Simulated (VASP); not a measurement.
# InAs (P-6m2) in VASP: a series of runs

InAs is run at these levels: PBE0, PBE-based screened hybrid with 5 % exact exchange; tasks: single point.

All numbers are computed with VASP 6.6.1; they aren't measurements. Logs are shortened: lines on timing, memory, paths and dates and some standing lists are left out, and cuts for length are marked.

## Step 1: The cell of the first run

It takes space group P-6m2 (No. 187, hexagonal). The conventional cell has a = 4.792 Å, b = 4.792 Å, c = 2.833 Å, α = 90.00°, β = 90.00°, γ = 120.00°. In (site symmetry -6m2) has 3 As at 2.77 Å and 2 In at 2.83 Å within 3.6 Å. As (site symmetry -6m2) has 3 In at 2.77 Å and 2 As at 2.83 Å within 3.6 Å.

## Step 2: Single point, PBE0

File POSCAR:

```
InAs
1.0
    4.7923392551      0.0000000000      0.0000000000
   -2.3961696276      4.1502875385      0.0000000000
    0.0000000000      0.0000000000      2.8334270351
In As
1 1
Direct
    0.0000000000      0.0000000000      0.0000000000
    0.6666666667      0.3333333333      0.0000000000
```

File INCAR.step1:

```
PREC = Accurate ; ENCUT = 520
EDIFF = 1E-5 ; ISMEAR = -1
SIGMA = 0.05 ; LREAL = False
LASPH = True ; NELM = 60
ALGO = Normal ; ISIF = 2
LWAVE = True ; GGA = PE
NBANDS = 16
```

File INCAR.step2:

```
PREC = Accurate ; ENCUT = 520
EDIFF = 1E-7 ; ISMEAR = -1
SIGMA = 0.05 ; LREAL = False
LASPH = True ; NELM = 60
ALGO = Normal ; ISIF = 2
LWAVE = False ; LCHARG = True
GGA = PE ; LHFCALC = True
AEXX = 0.25 ; PRECFOCK = Normal
LELF = True ; LVHAR = True
ISTART = 1 ; NBANDS = 16
```

File KPOINTS:

```
regular mesh
0
Gamma
  4 4 5
```

Potentials or basis: VASP PAW PBE potentials, release 64 (In_d, As).

The run is started by

```sh
$ cat potpaw_PBE.64/In_d/POTCAR potpaw_PBE.64/As/POTCAR > POTCAR
$ cp INCAR.step1 INCAR
$ mpirun -np 1 vasp_std > vasp.out
$ cp INCAR.step2 INCAR
$ mpirun -np 1 vasp_std > vasp.out
```

OUTCAR:

```text
PREC = Accurate
   ENCUT = 520
   EDIFF = 1E-7
   ISMEAR = -1
   LREAL = False
   LASPH = True
   NELM = 60
   ISIF = 2
   GGA = PE
   LHFCALC = True
   AEXX = 0.25
   PRECFOCK = Normal
   ISTART = 1

 ion  position               nearest neighbor table
   1  0.000  0.000  0.000-   2 2.77   2 2.77   2 2.77
   2  0.667  0.333  0.000-   1 2.77   1 2.77   1 2.77

  LATTYP: Found a hexagonal cell.
 ALAT       =     4.7923392551
 C/A-ratio  =     0.5912409127

  Lattice vectors:

 A1 = (   4.7923392551,   0.0000000000,   0.0000000000)
 A2 = (  -2.3961696276,   4.1502875385,   0.0000000000)
 A3 = (   0.0000000000,   0.0000000000,   2.8334270351)

Analysis of symmetry for initial positions (statically):
=====================================================================
 Subroutine PRICEL returns:
 Original cell was already a primitive cell.

 Routine SETGRP: Setting up the symmetry group for a
 hexagonal supercell.

 Subroutine GETGRP returns: Found 12 space group operations
 (whereof 12 operations were pure point group operations)
 out of a pool of 24 trial point group operations.

The static configuration has the point symmetry D_3h.

Analysis of symmetry for dynamics (positions and initial velocities):
=====================================================================
 Subroutine PRICEL returns:
 Original cell was already a primitive cell.

 Routine SETGRP: Setting up the symmetry group for a
 hexagonal supercell.

 Subroutine GETGRP returns: Found 12 space group operations
 (whereof 12 operations were pure point group operations)
 out of a pool of 24 trial point group operations.

The dynamic configuration has the point symmetry D_3h.

 Subroutine INISYM returns: Found 12 space group operations
 (whereof 12 operations are pure point group operations),
 and found     1 'primitive' translations

----------------------------------------------------------------------------------------

                                     Primitive cell

  volume of cell :      56.3557

[... 75 lines left out ...]
   EDIFF  = 0.1E-06   stopping-criterion for ELM
   LREAL  =      F    real-space projection
   EDIFFG = 0.1E-05   stopping-criterion for IOM
   NSW    =      0    number of steps for IOM
   IBRION =     -1    ionic relax: 0-MD 1-quasi-New 2-CG
   NFREE  =      0    steps in history (QN), initial steepest desc. (CG)
   ISIF   =      2    stress and relaxation
   ISYM   =      3    0-nonsym 1-usesym 2-fastsym
   POTIM  = 0.5000    time-step for ionic-motion
   TEBEG  =    0.0;   TEEND  =   0.0 temperature during run
   PSTRESS=    0.0 pullay stress
   NELECT =      18.0000    total number of electrons
   NUPDOWN=      -1.0000    fix difference up-down
   EMIN   =  10.00;   EMAX   =-10.00  energy-range for DOS
   EFERMI =   0.00;   METHOD = LEGACY
   ISMEAR =    -1;   SIGMA  =   0.05  broadening in eV -4-tet -1-fermi 0-gaus
   EFERMI_NEDOS =   21; number of points for ismear=-14 and -15
   IALGO  =     38    algorithm
   IMIX   =      1    mixing-type and parameters
     AMIX     =   0.40;   BMIX     =  1.00
     AMIX_MAG =   1.60;   BMIX_MAG =  1.00
  volume/ion in A,a.u.               =      28.18       190.15
  Fermi-wavevector in a.u.,A,eV,Ry     =   1.119059  2.114715 17.038488  1.252294
  Thomas-Fermi vector in A             =   2.255695
   LORBIT       =      0    0 simple, 1 ext, 2 COOP (PROOUT), +10 PAW based schemes
   GGA     = PE    functional components
   LHFCALC =     T    Hartree Fock is set to
   PRECFOCK=normal    Normal, Fast or Accurate (Low or Medium for compatibility)
   ENCUT4O =  -1.0   cutoff for four orbital integrals eV
   NKREDX  =     1    reduce k-point grid by
   NKREDY  =     1    reduce k-point grid by
   NKREDZ  =     1    reduce k-point grid by
   AEXX    =    0.2500 exact exchange contribution
   HFSCREEN=    0.0000 screening length (either q_TF or 0.3 A-1)
   HFSCREENC=   0.0000 screening length for correlation (either q_TF or 0.3 A-1)
   ENCUTFOCK=  -1.0 apply spherical cutoff to Coloumb kernel
   IVDW    =     0    specifies the selected vdW correction
   LEPSILON=     F    determine dielectric tensor
   LRPA    =     F    only Hartree local field effects (RPA)
 non-spin polarized calculation
  energy-cutoff  :      520.00
  volume of cell :       56.36
 maximum number of plane-waves:      1535
 NGX is ok and might be reduce to    36
  NGX = 28; NGY = 28; NGZ = 16

 number of electron      17.9999999 magnetization

 Free energy of the ion-electron system (eV)
  ---------------------------------------------------
  ext. energy  EPLUGINS =         0.00000000
  ---------------------------------------------------
  free energy    TOTEN  =        -8.89467393 eV

  energy without entropy =       -8.88788798  energy(sigma->0) =       -8.89128096

 E-fermi :   4.4969     XC(G=0):  -7.2126

 val. band max:        4.4163257687   @ k =   0.2500   0.2500   0.4000
 cond. band min:       5.1233984741   @ k =   0.2500   0.0000   0.4000
 fundamental gap:      0.7070727054
 Fermi energy:         4.4968880883

 k-point     1 :       0.0000    0.0000    0.0000
  band No.  band energies     occupation
      1     -12.8936      2.00000
      2     -12.3259      2.00000
      3     -12.3259      2.00000
      4     -12.0051      2.00000
      5     -12.0051      2.00000
      6      -9.9129      2.00000
[... 205 lines left out ...]
      3     -12.2922      2.00000
      4     -12.2368      2.00000
      5     -11.9294      2.00000
      6      -6.6380      2.00000
[... 8 lines left out ...]
     15      14.4530      0.00000
     16      15.3303      0.00000

------------------------ aborting loop because EDIFF is reached ----------------------------------------

  FORCE on cell =-STRESS in cart. coord.  units (eV):
  Direction    XX          YY          ZZ          XY          YZ          ZX
  --------------------------------------------------------------------------------------
  -------------------------------------------------------------------------------------
  Total       -0.0601883     -0.0601883     -0.0363437      0.0000000      0.0000000      0.0000000
  in kB       -1.7111381     -1.7111381     -1.0332415      0.0000000      0.0000000      0.0000000
  external PRESSURE =      -1.4851726 kB  Pullay stress =       0.0000000 kB

 VOLUME and BASIS-vectors are now :
 -----------------------------------------------------------------------------
  energy-cutoff  :      520.00
  volume of cell :       56.36
      direct lattice vectors                 reciprocal lattice vectors
     4.792339255  0.000000000  0.000000000     0.208666362  0.120473581  0.000000000
    -2.396169628  4.150287538  0.000000000     0.000000000  0.240947161  0.000000000
     0.000000000  0.000000000  2.833427035     0.000000000  0.000000000  0.352929505

 POSITION                                       TOTAL-FORCE (eV/Angst)
 -----------------------------------------------------------------------------------
      0.00000      0.00000      0.00000        -0.000000      0.000000      0.000000
      2.39617      1.38343      0.00000         0.000000      0.000000      0.000000
 -----------------------------------------------------------------------------------
    total drift:                                0.000001     -0.000001      0.000000

  FREE ENERGIE OF THE ION-ELECTRON SYSTEM (eV)
  ---------------------------------------------------
  free  energy   TOTEN  =        -8.8946739341 eV

  energy  without entropy=       -8.8878879816  energy(sigma->0) =       -8.89128096
```

OUTCAR.step1:

```text
PREC = Accurate
   ENCUT = 520
   EDIFF = 1E-5
   ISMEAR = -1
   LREAL = False
[... 436 lines left out ...]
      0.00000      0.00000      0.00000         0.000000      0.000000      0.000000
      2.39617      1.38343      0.00000        -0.000000      0.000000      0.000000
 -----------------------------------------------------------------------------------
    total drift:                                0.000000     -0.000000      0.000000

  FREE ENERGIE OF THE ION-ELECTRON SYSTEM (eV)
  ---------------------------------------------------
  free  energy   TOTEN  =        -6.7771908292 eV

  energy  without entropy=       -6.7620381926  energy(sigma->0) =       -6.76961451
```

OSZICAR.step1:

```text
N       E                     dE             d eps       ncg     rms          rms(c)
DAV:   1     0.113485242783E+03    0.11349E+03   -0.82606E+03   384   0.121E+03
DAV:   2     0.642217593296E+00   -0.11284E+03   -0.10821E+03   440   0.304E+02
DAV:   3    -0.663612917441E+01   -0.72783E+01   -0.72538E+01   480   0.736E+01
DAV:   4    -0.683544641323E+01   -0.19932E+00   -0.19919E+00   544   0.133E+01
DAV:   5    -0.684075302717E+01   -0.53066E-02   -0.53065E-02   512   0.182E+00    0.365E+00
DAV:   6    -0.678991604427E+01    0.50837E-01   -0.64986E-02   552   0.474E+00    0.204E+00
DAV:   7    -0.677657391004E+01    0.13342E-01   -0.32325E-02   480   0.214E+00    0.326E-01
DAV:   8    -0.677673977612E+01   -0.16587E-03   -0.36551E-03   560   0.667E-01    0.113E-01
DAV:   9    -0.677714609584E+01   -0.40632E-03   -0.66118E-04   408   0.157E-01    0.446E-02
DAV:  10    -0.677716396443E+01   -0.17869E-04   -0.24787E-05   504   0.389E-02    0.209E-02
DAV:  11    -0.677719021491E+01   -0.26250E-04   -0.48571E-05   416   0.353E-02    0.531E-03
DAV:  12    -0.677719082923E+01   -0.61433E-06   -0.78563E-07   376   0.543E-03
   1 F= -.67771908E+01 E0= -.67696145E+01  d E =-.151526E-01
```

Run time: 16 min. Hardware: 1 thread of Oxide Virtual Turin-like, shared host; peak memory 0.16 GiB.

Results:

```yaml
Free_energy: -8.8947 eV
Pressure: -0.1 GPa
Band_gap_on_the_k_mesh: zero (bands 9 and 10 overlap by 2.54 eV)
```

Caveat: the k points lie up to 0.44 Å⁻¹ apart, too coarse for converged energies and pressures of a metal; the PAW data sets were made with another functional, which shifts forces and pressure a little; spin-orbit coupling is left out, which moves the levels of the heavy elements.

## Step 3: Single point, PBE-based screened hybrid with 5 % exact exchange

File POSCAR:

```
InAs
1.0
    4.7312200000      0.0000000000      0.0000000000
   -2.3656100000      4.0973600000      0.0000000000
    0.0000000000      0.0000000000      2.9108900000
In As
1 1
Direct
    0.0000000000      0.0000000000      0.0000000000
    0.6666700000      0.3333300000      0.0000000000
```

File INCAR.step1:

```
SYSTEM = InAs
ALGO = Normal ; EDIFF = 1E-5
ENCUT = 520 ; GGA = PE
ISIF = 2 ; ISMEAR = -1
LASPH = .TRUE. ; LCHARG = .FALSE.
LREAL = .FALSE. ; LWAVE = .TRUE.
NBANDS = 16 ; NELM = 100
PREC = Accurate ; SIGMA = 0.05
```

File INCAR.step2:

```
SYSTEM = InAs
AEXX = 0.05 ; ALGO = Normal
EDIFF = 1E-6 ; ENCUT = 520
GGA = PE ; HFSCREEN = 0.2
ISIF = 2 ; ISMEAR = -1
ISTART = 1 ; LASPH = .TRUE.
LCHARG = .FALSE. ; LHFCALC = .TRUE.
LREAL = .FALSE. ; LWAVE = .FALSE.
NBANDS = 16 ; NELM = 100
PREC = Accurate ; PRECFOCK = Normal
SIGMA = 0.05
```

File KPOINTS:

```
k-points
0
G
  4 4 5
  0 0 0
```

Potentials or basis: VASP PAW PBE potentials, release 64 (In_d, As).

The run is started by

```sh
$ cat potpaw_PBE.64/In_d/POTCAR potpaw_PBE.64/As/POTCAR > POTCAR
$ cp INCAR.step1 INCAR
$ mpirun -np 1 vasp_std > vasp.out
$ cp INCAR.step2 INCAR
$ mpirun -np 1 vasp_std > vasp.out
```

Run time: 18 min. Hardware: 1 thread of Oxide Virtual Turin-like, shared host; peak memory 0.27 GiB.

The run converged. Its results:

```
Free energy            : -6.9978 eV
Pressure               : 1.6 GPa
Band gap on the k mesh : zero (bands 9 and 10 overlap by 1.43 eV)
```

Stress tensor (GPa, compression positive):
```
 2.95  0.00  0.00
 0.00  2.95  0.00
 0.00  0.00 -1.19
```

Levels at points of the mesh, in eV from the Fermi level:
```tsv
k point	band 5	band 6	band 7	band 8	band 9	band 10	band 11	band 12	band 13	band 14
(0.00, 0.00, 0.00)	-14.69	-12.83	-4.23	-2.74	-2.74	2.07	2.07	3.94	5.35	9.45
(0.50, 0.00, 0.00)	-14.69	-12.07	-7.48	-3.70	-1.07	4.30	4.47	5.86	7.16	8.92
(0.50, 0.50, 0.00)	-14.69	-12.07	-7.48	-3.70	-1.07	4.30	4.47	5.86	7.15	8.92
```

Caveat: the k points lie up to 0.43 Å⁻¹ apart, too coarse for converged energies and pressures of a metal; the PAW data sets were made with another functional, which shifts forces and pressure a little; spin-orbit coupling is left out, which moves the levels of the heavy elements.

The gap in the log of VASP goes by the Fermi energy; the results here count the filled bands.